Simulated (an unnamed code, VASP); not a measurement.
# One calculation of Pb, two programs

```xyz
2
Lattice="3.7584 0.0000 0.0000 -1.8792 3.2549 0.0000 0.0000 0.0000 6.0372" Properties=species:S:1:pos:R:3 pbc="T T T"
Pb    0.0000    2.1699    1.5093
Pb    1.8792    1.0850    4.5279
```

Change from the starting cell: strain +0.080 along x and y, +0.080 along z, atoms carried along.

Alike in both runs: task single point; functional PBEsol; k mesh 18 × 18 × 10; occupations gaussian, width 0.15 eV; no spin polarisation.

```csv
,VASP,unnamed code
version,VASP 6.6.1,unnamed code
potentials or method,"VASP PAW PBE potentials, release 64 (Pb_d)","scalar-relativistic, plane waves, PAW"
plane-wave cutoff (eV),520,420
valence electrons in the cell,28,28
```

```csv
,VASP,unnamed code,unnamed code less VASP
gap on the k mesh at the Fermi level (eV),none,none,-
pressure (GPa),-6.0,-6.0,-0.02
"traceless stress, the component that is largest in VASP (GPa)",0.48,0.48,-0.007
```

VASP's potentials were made for PBE, not for PBEsol. A gap of «none» marks a metal or a gap that the smearing closes.

Spin-orbit coupling is off throughout.

Time and hardware:

|  | VASP | unnamed code |
| --- | --- | --- |
| wall time | not given | 16 s |
| run on | 1 core | 1 thread |
| processor | Intel Xeon Platinum 8375C (Ice Lake) | Arm Neoverse V1 |
| launch command | `mpirun -np 1 vasp_std > vasp.out` | `dft run input.yaml --threads 1 --pin off --max-ram 2560MiB --backend cpu --events-out ev --progress --plain --runs-dir out` |

Each time is that of a single run on a host shared with other jobs, which can slow it. A time includes anything else that the run computed. The unnamed code was a development build.
